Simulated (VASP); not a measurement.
Here is a VASP 6.6.1 calculation.

The input POSCAR:

```
SnSe2
1.0
    3.8251493285      0.0000000000      0.0000000000
   -1.9125746643      3.3126764918      0.0000000000
    0.0000000000      0.0000000000      6.2270790148
Sn Se
1 2
Direct
    0.0000000000      0.0000000000      0.0000000000
    0.3333333333      0.6666666667      0.2530782257
    0.6666666667      0.3333333333      0.7469217743
```

The input INCAR.step1:

```
  ALGO = Normal
  EDIFF = 1E-5
  ENCUT = 520
  GGA = PE
  ISIF = 2
  ISMEAR = 0
  LASPH = T
  LCHARG = F
  LREAL = F
  LWAVE = T
  NBANDS = 20
  NELM = 80
  PREC = Accurate
  SIGMA = 0.01
```

INCAR.step2

```
  AEXX = 0.15
  ALGO = Normal
  EDIFF = 1E-6
  ENCUT = 520
  GGA = PE
  ISIF = 2
  ISMEAR = 0
  ISTART = 1
  LASPH = T
  LCHARG = F
  LHFCALC = T
  LREAL = F
  LWAVE = F
  NBANDS = 20
  NELM = 80
  PREC = Accurate
  PRECFOCK = Normal
  SIGMA = 0.01
```

Contents of KPOINTS:

```
k-points
0
Gamma
  6 6 2
```

Potentials or basis: VASP PAW PBE potentials, release 64 (Sn_d, Se).

Launch:

```sh
$ cat potpaw_PBE.64/Sn_d/POTCAR potpaw_PBE.64/Se/POTCAR > POTCAR
$ cp INCAR.step1 INCAR
$ mpirun -np 1 vasp_std > vasp.out
$ cp INCAR.step2 INCAR
$ mpirun -np 1 vasp_std > vasp.out
```

Q: What does it give for the band gap on the k mesh?

A: 1.56 eV (least direct gap 1.99 eV).

Q: What does it give for the largest force?

A: 0.039 eV/Å.

Q: Estimate the pressure.

A: 1.0 GPa.

Forces in eV/Å, atoms in the order of the input:
```
Sn   0.000  0.000  0.000
Se   0.000  0.000 -0.039
Se   0.000  0.000  0.039
```

Caveat: the k points lie up to 0.50 Å⁻¹ apart; the PAW data sets were made with another functional, which shifts forces and pressure a little; spin-orbit coupling is left out, which moves the levels of the heavy elements. A k mesh can miss the band edges.

The VASP run behind this (3 atoms in its input) took 22 min of wall time on one MPI rank of Intel Xeon 6975P-C (Granite Rapids). The host was shared, so the time is rough.
